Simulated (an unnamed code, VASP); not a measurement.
Two plane-wave programs on In2Ge

Contents of INCAR:

```
SYSTEM = In2Ge
  PREC = Accurate
  ENCUT = 600
  EDIFF = 1E-7
  ISMEAR = 0
  SIGMA = 0.1
  LREAL = .False.
  LASPH = .True.
  NELM = 100
  ALGO = Normal
  ISIF = 3
  LWAVE = .False.
  LCHARG = .False.
  GGA = PE
  IBRION = 2
  NSW = 90
  EDIFFG = -0.04
```

File KPOINTS:

```
regular mesh
0
Gamma
  6 6 4
  0 0 0
```

POSCAR

```
In2Ge
1.0
    3.4197712220      0.0000000000      0.0000000000
   -1.7098856110      2.9616087534      0.0000000000
    0.0000000000      0.0000000000      7.4057435155
In Ge
2 1
Direct
    0.3333333333      0.6666666667      0.6855774322
    0.6666666667      0.3333333333      0.3144225678
    0.0000000000      0.0000000000      0.0000000000
```

Input for the unnamed code:

```yaml
crystal:
  lattice:
    - [3.419771222, 0.0, 0.0]
    - [-1.709885611, 2.9616087534, 0.0]
    - [0.0, 0.0, 7.4057435155]
  atoms:
    - { symbol: In, position: [0.3333333333, 0.6666666667, 0.6855774322] }
    - { symbol: In, position: [0.6666666667, 0.3333333333, 0.3144225678] }
    - { symbol: Ge, position: [0.0, 0.0, 0.0] }
basis:
  ecutwfc: 420
kpoints:
  mp_grid: { grid: [6, 6, 4] }
hamiltonian:
  xc: pbe
scf:
  occupations: { method: gaussian, width: 0.1 }
  lower_state_search: "off"
output:
  forces: true
  stress: true
  eigenvalues: true
relax:
  adjacent_minimum: "off"
  f_tol: 0.04
  max_steps: 70
  cell: { stress_tol: 0.4 }
```

Alike in both runs: task relaxation of cell and atoms; functional PBE; k mesh 6 × 6 × 4; occupations gaussian, width 0.1 eV; no spin polarisation.

|  | VASP | unnamed code |
| --- | --- | --- |
| version | VASP 6.6.1 | unnamed code |
| potentials or method | VASP PAW PBE potentials, release 64 (In_d, Ge_d) | scalar-relativistic, plane waves, PAW |
| plane-wave cutoff (eV) | 600 | 420 |
| valence electrons in the cell | 40 | 40 |

|  | VASP | unnamed code | unnamed code less VASP |
| --- | --- | --- | --- |
| gap on the k mesh at the Fermi level, each at its own relaxed structure (eV) | none | none | - |
| relaxed volume (Å³/atom) | 25.00 | 25.00 | 0.000 |
| relaxed length of the cell vector where the two differ most in proportion (Å) | 3.420 | 3.420 | 0.0000 |

A gap of «none» marks a metal or a gap that the smearing closes.

Noted on VASP's run: the relaxation stopped at its first step, so nothing moved; too few bands were computed for a metal, which touches its energy and stress.

Cost of the runs:

|  | unnamed code | VASP |
| --- | --- | --- |
| wall time | 11 s | not given |
| run on | 1 thread | 1 core |
| processor | Intel Xeon at 2.5 GHz (Skylake/Cascade Lake) | Intel Xeon 8259CL |
| launch command | `dft run input.yaml --threads 1 --pin off --max-ram 2560MiB --backend cpu --events-out ev --progress --plain --runs-dir out` | `mpirun -np 1 vasp_std > vasp.out` |

Each run was timed once on a host shared with other jobs, which can slow it. The unnamed code's time covers its whole relaxation, of 2 steps. The unnamed code was a development build.
